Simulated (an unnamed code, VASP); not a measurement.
# One calculation of KCl, two programs

Contents of POSCAR:

```
KCl
1.0
    3.8069943893      0.0358260988      0.0358260988
    0.0358260988      3.8069943893      0.0358260988
    0.0358260988      0.0358260988      3.8069943893
K Cl
1 1
Direct
    0.0000000000      0.0000000000      0.0000000000
    0.5000000000      0.5000000000      0.5000000000
```

The input INCAR.step1:

```
ALGO = Normal
EDIFF = 1E-4
ENCUT = 520
GGA = PE
ISMEAR = 0
LASPH = True
LCHARG = False
LREAL = False
LWAVE = True
NBANDS = 15
NELM = 100
PREC = Accurate
SIGMA = 0.01
```

The input INCAR.step2:

```
ALGO = Normal
EDIFF = 1E-6
ENCUT = 520
ISIF = 2
ISMEAR = 0
ISTART = 1
LASPH = True
LCHARG = False
LMIXTAU = True
LREAL = False
LWAVE = False
METAGGA = R2SCAN
NBANDS = 15
NELM = 100
PREC = Accurate
SIGMA = 0.01
```

KPOINTS

```
k-points
0
Gamma
  8 8 8
```

Input for the unnamed code:

```yaml
crystal:
  lattice:
    - [3.8069943893, 0.0358260988, 0.0358260988]
    - [0.0358260988, 3.8069943893, 0.0358260988]
    - [0.0358260988, 0.0358260988, 3.8069943893]
  atoms:
    - { symbol: K, position: [0.0, 0.0, 0.0] }
    - { symbol: Cl, position: [0.5, 0.5, 0.5] }
kpoints:
  mp_grid: { grid: [8, 8, 8] }
  band_path:
    path:
      - [0.0, 0.0, 0.0]
      - [0.0, 0.5, 0.0]
      - [0.5, 0.5, 0.0]
      - [0.5, 0.5, 0.5]
      - [0.0, 0.5, 0.5]
    npoints: 1
hamiltonian:
  xc: r2scan
scf:
  occupations: { method: fixed }
  n_extra_bands: 4
output:
  forces: true
  stress: true
  eigenvalues: true
```

Change from the starting cell: shear_111 strain +2.9%.

Alike in both runs: task single point; functional r2SCAN; k mesh 8 × 8 × 8; no spin polarisation.

|  | VASP | unnamed code |
| --- | --- | --- |
| version | VASP 6.6.1 | unnamed code |
| potentials or method | VASP PAW PBE potentials, release 64 (K_sv, Cl) | plane waves, PAW |
| plane-wave cutoff (eV) | 520 | 500 |
| occupations | gaussian, width 0.01 eV | fixed |
| valence electrons in the cell | 16 | 16 |

```tsv
	VASP	unnamed code	unnamed code less VASP
gap on the k mesh at the Fermi level (eV)	5.67	5.67	-0.006
pressure (GPa)	-0.6	-0.6	+0.04
traceless stress, the component that is largest in VASP (GPa)	-0.10	-0.10	+0.003
```

VASP's potentials were made for PBE, not for r2SCAN.

Time and hardware:

- unnamed code: 7.2 s of wall time on 4 threads (processor not recorded), started by `dft run input.yaml --threads 4 --pin off --max-ram 3686MiB --backend cpu --events-out ev --progress --plain --runs-dir out`.

Each run was timed once on a host shared with other jobs, which can slow it. A time includes anything else that the run computed. The unnamed code was a development build. These times show the scale of the cost.
